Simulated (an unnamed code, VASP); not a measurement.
# HfO2 in VASP and in the unnamed code

Contents of POSCAR:

```
HfO2
1.0
    3.2806098891      0.0000000000      0.0000000000
   -1.6403049446      2.8410915039      0.0000000000
    0.0000000000      0.0000000000     29.2760023432
Hf O
1 2
Direct
    0.0000000000      0.0000000000      0.3074190217
    0.3333333333      0.6666666667      0.3394338711
    0.6666666667      0.3333333333      0.2754041723
```

INCAR.step1

```
SYSTEM = HfO2
PREC = Accurate
ENCUT = 520
EDIFF = 1E-5
ISMEAR = 0
SIGMA = 0.01
LREAL = .False.
LASPH = .True.
NELM = 120
ALGO = Normal
ISIF = 2
LWAVE = .True.
LCHARG = .False.
LDIPOL = .True.
IDIPOL = 3
DIPOL = 0.5 0.5 0.307
GGA = PE
NBANDS = 18
GGA_COMPAT = .False.
NELMDL = -8
```

Contents of INCAR.step2:

```
SYSTEM = HfO2
PREC = Accurate
ENCUT = 520
EDIFF = 1E-6
ISMEAR = 0
SIGMA = 0.01
LREAL = .False.
LASPH = .True.
NELM = 120
ALGO = Normal
ISIF = 2
LWAVE = .False.
LCHARG = .False.
LDIPOL = .True.
IDIPOL = 3
DIPOL = 0.5 0.5 0.307
GGA = PE
LHFCALC = .True.
HFSCREEN = 0.2079
PRECFOCK = Normal
ISTART = 1
NBANDS = 18
GGA_COMPAT = .False.
```

The input KPOINTS:

```
Automatic mesh
0
Gamma
  6 6 1
  0 0 0
```

Input for the unnamed code:

```yaml
crystal:
  lattice:
    - [3.2806098891, 0.0, 0.0]
    - [-1.6403049446, 2.8410915039, 0.0]
    - [0.0, 0.0, 29.2760023432]
  atoms:
    - { symbol: Hf, position: [0.0, 0.0, 0.3074190217] }
    - { symbol: O, position: [0.3333333333, 0.6666666667, 0.3394338711] }
    - { symbol: O, position: [0.6666666667, 0.3333333333, 0.2754041723] }
  periodic: [true, true, false]
kpoints:
  mp_grid: { grid: [6, 6, 1] }
  band_path:
    path:
      - [0.0, 0.0, 0.0]
      - [0.5, 0.0, 0.0]
      - [0.3333333333, 0.3333333333, 0.0]
      - [0.3, 0.0, 0.0]
      - [0.166667, 0.171875, 0.0]
    npoints: 1
hamiltonian:
  xc: hse06
scf:
  occupations: { method: fixed }
  n_extra_bands: 4
output:
  forces: true
  stress: true
  eigenvalues: true
  write_density: true
  write_potential: true
  elf: true
  volumetric_format: npy
```

Change from the starting cell: hydrostatic strain +1.5%.

Alike in both runs: task single point; functional HSE06; k mesh 6 × 6 × 1; no spin polarisation.

```csv
,VASP,unnamed code
version,VASP 6.6.1,unnamed code
potentials or method,"VASP PAW PBE potentials, release 64 (Hf_pv, O)","plane waves, PAW"
plane-wave cutoff (eV),520,420
occupations,"gaussian, width 0.01 eV",fixed
valence electrons in the cell,22,38
```

VASP gave:

| Quantity | Value |
| --- | --- |
| gap on the k mesh at the Fermi level (eV) | 6.50 |
| rms of the force components (eV/Å) | 0.151 |

Q: Estimate the unnamed code's values.

A: gap on the k mesh at the Fermi level (eV): 6.58; rms of the force components (eV/Å): 0.042.

Atom by atom the forces differ by 0.110 eV/Å (rms over components). VASP's potentials hold 22 valence electrons a cell and the unnamed code's 38, so a difference there can come from the potentials and not from the codes. The unnamed code's warnings: stress exchange threshold loose, stress scf threshold loose, xc potential rough in thin density.

Neither program's run includes spin-orbit coupling.

Time and hardware:

|  | VASP | unnamed code |
| --- | --- | --- |
| wall time | not given | 232 s |
| run on | 1 core | 4 threads |
| processor | Intel Xeon 8259CL | AMD EPYC (Zen 3) |
| launch command | `mpirun -np 1 vasp_std > vasp.out` | `dft run input.yaml --threads 4 --pin off --max-ram 5529MiB --backend cpu --events-out ev --progress --plain --runs-dir out` |

Each time is that of a single run on a shared host, so it is rough. A time includes anything else that the run computed. The unnamed code was a development build. These times show the scale of the cost.
